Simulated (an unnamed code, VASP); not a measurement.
**HfN in VASP and in the unnamed code**

INCAR

```
  ALGO = Normal
  EDIFF = 1E-6
  ENCUT = 600
  GGA = PS
  GGA_COMPAT = False
  ISIF = 2
  ISMEAR = 0
  LASPH = True
  LCHARG = False
  LDAU = True
  LDAUJ = 0 0
  LDAUL = 2 -1
  LDAUPRINT = 1
  LDAUTYPE = 2
  LDAUU = 3 0
  LMAXMIX = 4
  LREAL = False
  LWAVE = False
  NBANDS = 14
  NELM = 200
  PREC = Accurate
  SIGMA = 0.15
```

The input KPOINTS:

```
k-points
0
Gamma
  22 22 22
```

The input POSCAR:

```
HfN
1.0
    0.0000000000      2.2507757579      2.2507757579
    2.2507757579      0.0000000000      2.2507757579
    2.2507757579      2.2507757579      0.0000000000
Hf N
1 1
Direct
    0.0000000000      0.0000000000      0.0000000000
    0.4333563108      0.4333563108      0.5666436892
```

Input for the unnamed code:

```yaml
crystal:
  lattice:
    - [0.0, 2.2507757579, 2.2507757579]
    - [2.2507757579, 0.0, 2.2507757579]
    - [2.2507757579, 2.2507757579, 0.0]
  atoms:
    - { symbol: Hf, position: [0.0, 0.0, 0.0] }
    - { symbol: "N", position: [0.4333563108, 0.4333563108, 0.5666436892] }
basis:
  ecutwfc: 420
kpoints:
  mp_grid: { grid: [22, 22, 22] }
hamiltonian:
  xc: pbesol
  hubbard: { sites: [{ species: Hf, l: d, u_eff: 3.0 }], double_counting: fll }
scf:
  occupations: { method: gaussian, width: 0.15 }
output:
  forces: true
  eigenvalues: true
  stress: true
```

Alike in both runs: task single point; functional PBEsol; k mesh 22 × 22 × 22; occupations gaussian, width 0.15 eV; no spin polarisation; Hubbard terms Hf d U = 3.0 eV.

|  | VASP | unnamed code |
| --- | --- | --- |
| version | VASP 6.6.1 | unnamed code |
| potentials or method | VASP PAW PBE potentials, release 64 (Hf_pv, N) | scalar-relativistic, plane waves, PAW |
| plane-wave cutoff (eV) | 600 | 420 |
| valence electrons in the cell | 15 | 31 |

VASP gave:

* gap on the k mesh at the Fermi level (eV): none
* pressure (GPa): 23.7
* traceless stress, the component that is largest in VASP (GPa): 27.55
* rms of the force components (eV/Å): 2.819

Task: Estimate the unnamed code's values.

Result: gap on the k mesh at the Fermi level (eV): none; pressure (GPa): 17.2; traceless stress, the component that is largest in VASP (GPa): 25.58; rms of the force components (eV/Å): 2.518.

VASP's potentials were made for PBE, not for PBEsol. The programs project onto different local orbitals, so the same U acts differently, and such runs can settle in different states. Atom by atom the forces differ by 0.301 eV/Å (rms over components). A gap of «none» marks a metal or a gap that the smearing closes. VASP's potentials hold 15 valence electrons a cell and the unnamed code's 31, so a difference there can come from the potentials and not from the codes. The unnamed code's warnings: filled band counts differ across k points.

Spin-orbit coupling is off throughout.

Time and hardware:

|  | VASP | unnamed code |
| --- | --- | --- |
| wall time | not given | 76 s |
| run on | 1 core | 2 threads |
| processor | Intel Xeon Platinum 8488C (Sapphire Rapids) | AMD EPYC (Zen 3) |
| launch command | `mpirun -np 1 vasp_std > vasp.out` | `dft run input.yaml --threads 2 --pin off --max-ram 5120MiB --backend cpu --events-out ev --progress --plain --runs-dir out` |

Each run was timed once on a host shared with other jobs, which can slow it. A run may also have computed things that aren't shown. The unnamed code was a development build. These times show the scale of the cost.
